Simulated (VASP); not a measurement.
A run of VASP 6.6.1 is set up as follows.

Contents of INCAR:

```
ALGO = Normal
EDIFF = 1E-6
ENCUT = 520
GGA = PE
ISIF = 2
ISMEAR = 0
LASPH = T
LCHARG = F
LREAL = F
LWAVE = F
NBANDS = 28
NELM = 100
PREC = Accurate
SIGMA = 0.1
```

KPOINTS

```
k-points
0
Gamma
  5 5 5
```

Contents of POSCAR:

```
Rb3Sn
1.0
    0.0000000000      4.6585840000      4.6585840000
    4.6585840000      0.0000000000      4.6585840000
    4.6585840000      4.6585840000      0.0000000000
Rb Sn
3 1
Direct
    0.2478534250      0.2521465750      0.2478534250
    0.7500000000      0.7500000000      0.7500000000
    0.5000000000      0.5000000000      0.5000000000
    0.0000000000      0.0000000000      0.0000000000
```

Potentials or basis: VASP PAW PBE potentials, release 64 (Rb_sv, Sn_d).

The run is started by

```sh
$ cat potpaw_PBE.64/Rb_sv/POTCAR potpaw_PBE.64/Sn_d/POTCAR > POTCAR
$ mpirun -np 1 vasp_std > vasp.out
```

**Question.** Estimate the pressure.

**Answer.** 0.0 GPa.

**Question.** Predict the largest force.

**Answer.** 0.020 eV/Å.

**Question.** What does it give for the band gap on the k mesh?

**Answer.** Zero (an odd number of electrons rules out a gap without spin polarisation).

Forces in eV/Å, atoms in the order of the input:
```
Rb   0.000  0.020  0.000
Rb   0.000 -0.005  0.000
Rb   0.000 -0.008  0.000
Sn   0.000 -0.008  0.000
```

Caveat: spin-orbit coupling is left out, which moves the levels of the heavy elements.

Time and hardware: the PBE single point behind this (4 atoms in its input) took 2 min of wall time on one MPI rank of Intel Xeon Platinum 8488C (Sapphire Rapids). The host was shared, so the time is rough.
